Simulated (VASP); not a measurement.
# TaMo2C3 (P-62m) in VASP: single point with PBE

Aim: the single point of TaMo2C3 with PBE.

All numbers are computed with VASP 6.6.1; they aren't measurements. Logs are shortened: lines on timing, memory, paths and dates and some standing lists are left out, and cuts for length are marked.

**1. The cell of the first run**

Symmetry: P-62m, No. 189, hexagonal system. The conventional cell has a = 5.117 Å, b = 5.117 Å, c = 2.854 Å, α = 90.00°, β = 90.00°, γ = 120.00°. Ta (site symmetry -62m) has 6 C at 2.25 Å and 2 Ta at 2.85 Å and 6 Mo at 2.95 Å within 3.0 Å. Within 3.0 Å of Mo (site symmetry -6) lie 6 C at 2.21 Å and 5 Mo at 2.85 to 2.95 Å and 3 Ta at 2.95 Å. C (site symmetry m2m) has 4 Mo at 2.21 Å and 2 Ta at 2.25 Å and 8 C at 2.85 to 3.01 Å within 3.1 Å.

**2. Single point, PBE, collinear spin**

Contents of INCAR:

```
SYSTEM = TaMo2C3
ALGO = Normal
EDIFF = 1E-6
ENCUT = 600
GGA = PE
GGA_COMPAT = .FALSE.
ISIF = 2
ISMEAR = 0
ISPIN = 2
LASPH = .TRUE.
LCHARG = .FALSE.
LMAXMIX = 4
LORBIT = 11
LREAL = .FALSE.
LWAVE = .FALSE.
MAGMOM = 0 1 1 0 0 0
NBANDS = 38
NELM = 200
PREC = Accurate
SIGMA = 0.1
```

Contents of KPOINTS:

```
k-points
0
G
  6 6 6
  0 0 0
```

Contents of POSCAR:

```
TaMo2C3
1.0
    5.1172078172      0.0000000000      0.0000000000
   -2.5586039086      4.4316319662      0.0000000000
    0.0000000000      0.0000000000      2.8541649750
Ta Mo C
1 2 3
Direct
    0.0000000000      0.0000000000      0.0000000000
    0.6666666667      0.3333333333      0.0000000000
    0.3333333333      0.6666666667      0.0000000000
    0.3395666670      0.0000000000      0.5000000000
    0.6604333330      0.6604333330      0.5000000000
    0.0000000000      0.3395666670      0.5000000000
```

Potentials or basis: VASP PAW PBE potentials, release 64 (Ta_pv, Mo_sv, C).

On the command line:

```bash
$ cat potpaw_PBE.64/Ta_pv/POTCAR potpaw_PBE.64/Mo_sv/POTCAR potpaw_PBE.64/C/POTCAR > POTCAR
$ mpirun -np 1 vasp_std > vasp.out
```

OUTCAR:

```text
SYSTEM = TaMo2C3
   EDIFF = 1E-6
   ENCUT = 600
   GGA = PE
   ISIF = 2
   ISMEAR = 0
   ISPIN = 2
   LASPH = .TRUE.
   LORBIT = 11
   LREAL = .FALSE.
   NELM = 200
   PREC = Accurate

 ion  position               nearest neighbor table
   1  0.000  0.000  0.000-   4 2.25   4 2.25   6 2.25   5 2.25   5 2.25   6 2.25   2 2.95   3 2.95
                             2 2.95   3 2.95   2 2.95   3 2.95
   2  0.667  0.333  0.000-   6 2.21   6 2.21   4 2.21   4 2.21   5 2.21   5 2.21   3 2.95   1 2.95
                             3 2.95   1 2.95   1 2.95   3 2.95
   3  0.333  0.667  0.000-   4 2.21   4 2.21   6 2.21   6 2.21   5 2.21   5 2.21   1 2.95   2 2.95
                             2 2.95   1 2.95   1 2.95   2 2.95
   4  0.340  0.000  0.500-   3 2.21   3 2.21   2 2.21   2 2.21   1 2.25   1 2.25
   5  0.660  0.660  0.500-   3 2.21   3 2.21   2 2.21   2 2.21   1 2.25   1 2.25
   6  0.000  0.340  0.500-   2 2.21   2 2.21   3 2.21   3 2.21   1 2.25   1 2.25

  LATTYP: Found a hexagonal cell.
 ALAT       =     5.1172078172
 C/A-ratio  =     0.5577582691

  Lattice vectors:

 A1 = (   5.1172078172,   0.0000000000,   0.0000000000)
 A2 = (  -2.5586039086,   4.4316319662,   0.0000000000)
 A3 = (   0.0000000000,   0.0000000000,   2.8541649750)

Analysis of symmetry for initial positions (statically):
=====================================================================
 Subroutine PRICEL returns:
 Original cell was already a primitive cell.

 Routine SETGRP: Setting up the symmetry group for a
 hexagonal supercell.

 Subroutine GETGRP returns: Found 12 space group operations
 (whereof 12 operations were pure point group operations)
 out of a pool of 24 trial point group operations.

The static configuration has the point symmetry D_3h.

Analysis of symmetry for dynamics (positions and initial velocities):
=====================================================================
 Subroutine PRICEL returns:
 Original cell was already a primitive cell.

 Routine SETGRP: Setting up the symmetry group for a
 hexagonal supercell.

 Subroutine GETGRP returns: Found 12 space group operations
 (whereof 12 operations were pure point group operations)
 out of a pool of 24 trial point group operations.

The dynamic configuration has the point symmetry D_3h.

Analysis of structural, dynamic, and magnetic symmetry:
=====================================================================
 Subroutine PRICEL returns:
 Original cell was already a primitive cell.

 Routine SETGRP: Setting up the symmetry group for a
 hexagonal supercell.

 Subroutine GETGRP returns: Found 12 space group operations
 (whereof 12 operations were pure point group operations)
 out of a pool of 24 trial point group operations.

The overall configuration has the point symmetry D_3h.

 Subroutine INISYM returns: Found 12 space group operations
 (whereof 12 operations are pure point group operations),
 and found     1 'primitive' translations

----------------------------------------------------------------------------------------

                                     Primitive cell

  volume of cell :      64.7256

  direct lattice vectors                    reciprocal lattice vectors
     5.117207817  0.000000000  0.000000000     0.195419071  0.112825253  0.000000000
    -2.558603909  4.431631966  0.000000000     0.000000000  0.225650507  0.000000000
     0.000000000  0.000000000  2.854164975     0.000000000  0.000000000  0.350365171

  length of vectors
     5.117207817  5.117207817  2.854164975     0.225650507  0.225650507  0.350365171

  position of ions in fractional coordinates (direct lattice)
     0.000000000  0.000000000  0.000000000
     0.666666667  0.333333333  0.000000000
     0.333333333  0.666666667  0.000000000
     0.339566667  0.000000000  0.500000000
     0.660433333  0.660433333  0.500000000
     1.000000000  0.339566667  0.500000000

  ion indices of the primitive-cell ions
   primitive index   ion index
                 1           1
                 2           2
                 3           3
                 4           4
                 5           5
                 6           6

----------------------------------------------------------------------------------------

 KPOINTS: k-points

Automatic generation of k-mesh.
 Grid dimensions read from file:
[... 50 lines left out ...]
   dimension x,y,z NGX =    42 NGY =   42 NGZ =   24
   dimension x,y,z NGXF=    84 NGYF=   84 NGZF=   48
   ions per type =               1   2   3
   NGX,Y,Z   is equivalent  to a cutoff of  13.64, 13.64, 13.98 a.u.
   NGXF,Y,Z  is equivalent  to a cutoff of  27.29, 27.29, 27.96 a.u.
 SYSTEM =  TaMo2C3
   PREC   = accura    normal or accurate (medium, high low for compatibility)
   ISTART =      0    job   : 0-new  1-cont  2-samecut
   ICHARG =      2    charge: 1-file 2-atom 10-const
   ISPIN  =      2    spin polarized calculation?
   LNONCOLLINEAR =      F non collinear calculations
   LSORBIT =      F    spin-orbit coupling
   LASPH  =      T    aspherical Exc in radial PAW
   ENCUT  =  600.0 eV  44.10 Ry    6.64 a.u.  10.22 10.22  5.70*2*pi/ulx,y,z
   NELM   =    200;   NELMIN=  2; NELMDL= -5     # of ELM steps
   EDIFF  = 0.1E-05   stopping-criterion for ELM
   LREAL  =      F    real-space projection
   EDIFFG = 0.1E-04   stopping-criterion for IOM
   NSW    =      0    number of steps for IOM
   IBRION =     -1    ionic relax: 0-MD 1-quasi-New 2-CG
   NFREE  =      0    steps in history (QN), initial steepest desc. (CG)
   ISIF   =      2    stress and relaxation
   ISYM   =      2    0-nonsym 1-usesym 2-fastsym
   POTIM  = 0.5000    time-step for ionic-motion
   TEBEG  =    0.0;   TEEND  =   0.0 temperature during run
   PSTRESS=    0.0 pullay stress
   NELECT =      51.0000    total number of electrons
   NUPDOWN=      -1.0000    fix difference up-down
   EMIN   =  10.00;   EMAX   =-10.00  energy-range for DOS
   EFERMI =   0.00;   METHOD = LEGACY
   ISMEAR =     0;   SIGMA  =   0.10  broadening in eV -4-tet -1-fermi 0-gaus
   EFERMI_NEDOS =   21; number of points for ismear=-14 and -15
   IALGO  =     38    algorithm
   IMIX   =      4    mixing-type and parameters
     AMIX     =   0.40;   BMIX     =  1.00
     AMIX_MAG =   1.60;   BMIX_MAG =  1.00
  volume/ion in A,a.u.               =      10.79        72.80
  Fermi-wavevector in a.u.,A,eV,Ry     =   1.512074  2.857405 31.107909  2.286367
  Thomas-Fermi vector in A             =   2.622046
   LORBIT       =     11    0 simple, 1 ext, 2 COOP (PROOUT), +10 PAW based schemes
   GGA     = PE    functional components
   LHFCALC =     F    Hartree Fock is set to
   AEXX    =    0.0000 exact exchange contribution
   IVDW    =     0    specifies the selected vdW correction
   LEPSILON=     F    determine dielectric tensor
   LRPA    =     F    only Hartree local field effects (RPA)
 spin polarized calculation
 Gauss-broadening in eV      SIGMA  =   0.10
  energy-cutoff  :      600.00
  volume of cell :       64.73
 maximum number of plane-waves:      2180
 NGX is ok and might be reduce to    42

 number of electron      51.0000002 magnetization       0.0001103

 number of electron      51.0000002 magnetization      -0.0002751

 Free energy of the ion-electron system (eV)
  ---------------------------------------------------
  ext. energy  EPLUGINS =         0.00000000
  ---------------------------------------------------
  free energy    TOTEN  =       -62.18312501 eV

  energy without entropy =      -62.16366784  energy(sigma->0) =      -62.17339642

 E-fermi :   9.7039     XC(G=0): -13.3378

 val. band max:        9.6993275557   @ k =   0.1667  -0.0000   0.0000
 cond. band min:       9.7165161108   @ k =   0.1667   0.1667   0.0000
 fundamental gap:      0.0171885551
 Fermi energy:         9.7038914904

 spin component 1

 k-point     1 :       0.0000    0.0000    0.0000
  band No.  band energies     occupation
      1     -51.1569      1.00000
      2     -51.0851      1.00000
      3     -25.4557      1.00000
      4     -25.4557      1.00000
      5     -25.1785      1.00000
      6     -25.1785      1.00000
[... 949 lines left out ...]
     36      16.4847      0.00000
     37      18.5028      0.00000

 [... further k-points ...]

 spin component 2

 k-point     1 :       0.0000    0.0000    0.0000
  band No.  band energies     occupation
      1     -51.1570      1.00000
      2     -51.0853      1.00000
      3     -25.4558      1.00000
      4     -25.4558      1.00000
      5     -25.1786      1.00000
      6     -25.1786      1.00000
[... 949 lines left out ...]
     36      16.4848      0.00000
     37      18.5028      0.00000

 [... further k-points ...]

 [bands above 37 left out]

------------------------ aborting loop because EDIFF is reached ----------------------------------------

  FORCE on cell =-STRESS in cart. coord.  units (eV):
  Direction    XX          YY          ZZ          XY          YZ          ZX
  --------------------------------------------------------------------------------------
  -------------------------------------------------------------------------------------
  Total        0.2743806      0.2743806     -0.3501480      0.0000000      0.0000000      0.0000000
  in kB        6.7918517      6.7918517     -8.6673525      0.0000000      0.0000000      0.0000000
  external PRESSURE =       1.6387836 kB  Pullay stress =       0.0000000 kB

 VOLUME and BASIS-vectors are now :
 -----------------------------------------------------------------------------
  energy-cutoff  :      600.00
  volume of cell :       64.73
      direct lattice vectors                 reciprocal lattice vectors
     5.117207817  0.000000000  0.000000000     0.195419071  0.112825253  0.000000000
    -2.558603909  4.431631966  0.000000000     0.000000000  0.225650507  0.000000000
     0.000000000  0.000000000  2.854164975     0.000000000  0.000000000  0.350365171

 POSITION                                       TOTAL-FORCE (eV/Angst)
 -----------------------------------------------------------------------------------
      0.00000      0.00000      0.00000         0.000000     -0.000000      0.000000
      2.55860      1.47721      0.00000         0.000000     -0.000000      0.000000
     -0.00000      2.95442      0.00000         0.000000     -0.000000      0.000000
      1.73763      0.00000      1.42708         0.036097     -0.000000      0.000000
      1.68979      2.92680      1.42708        -0.018049     -0.031261      0.000000
     -0.86882      1.50483      1.42708        -0.018049      0.031261      0.000000
 -----------------------------------------------------------------------------------
    total drift:                               -0.000000     -0.000000      0.000000

  FREE ENERGIE OF THE ION-ELECTRON SYSTEM (eV)
  ---------------------------------------------------
  free  energy   TOTEN  =       -62.1831250130 eV

  energy  without entropy=      -62.1636678362  energy(sigma->0) =      -62.17339642

 total charge

# of ion       s       p       d       tot
------------------------------------------
    1        0.332   6.273   2.438   9.043
    2        2.322   6.259   3.959  12.540
    3        2.322   6.259   3.959  12.540
    4        0.867   1.519   0.000   2.386
    5        0.867   1.519   0.000   2.386
    6        0.867   1.519   0.000   2.386
--------------------------------------------------
tot          7.577  23.348  10.357  41.282

 magnetization (x)

# of ion       s       p       d       tot
------------------------------------------
    1        0.000   0.000   0.000   0.000
    2       -0.000  -0.000  -0.000  -0.000
    3       -0.000  -0.000  -0.000  -0.000
    4        0.000  -0.000   0.000  -0.000
    5        0.000  -0.000   0.000  -0.000
    6        0.000  -0.000   0.000  -0.000
--------------------------------------------------
tot          0.000  -0.000  -0.000  -0.000
```

It took 4.3 min on 1 thread of Oxide Virtual Turin-like, shared host; peak memory 0.28 GiB.

Results:

```yaml
Free_energy: -62.1831 eV
Pressure: 0.2 GPa
Largest_force: 0.036 eV/Å
Net_moment: 0.00 μB per cell
Valence_electrons_inside_the_program's_atomic_spheres: Ta 9.04; Mo 12.54; C 2.39
```

Forces on the atoms (eV/Å):
```
Ta   0.000  0.000  0.000
Mo   0.000  0.000  0.000
Mo   0.000  0.000  0.000
C    0.036  0.000  0.000
C   -0.018 -0.031  0.000
C   -0.018  0.031  0.000
```

Stress tensor (GPa, compression positive):
```
 0.68  0.00  0.00
 0.00  0.68  0.00
 0.00  0.00 -0.87
```

Caveat: the k points lie up to 0.37 Å⁻¹ apart; spin-orbit coupling is left out, which moves the levels of the heavy elements.
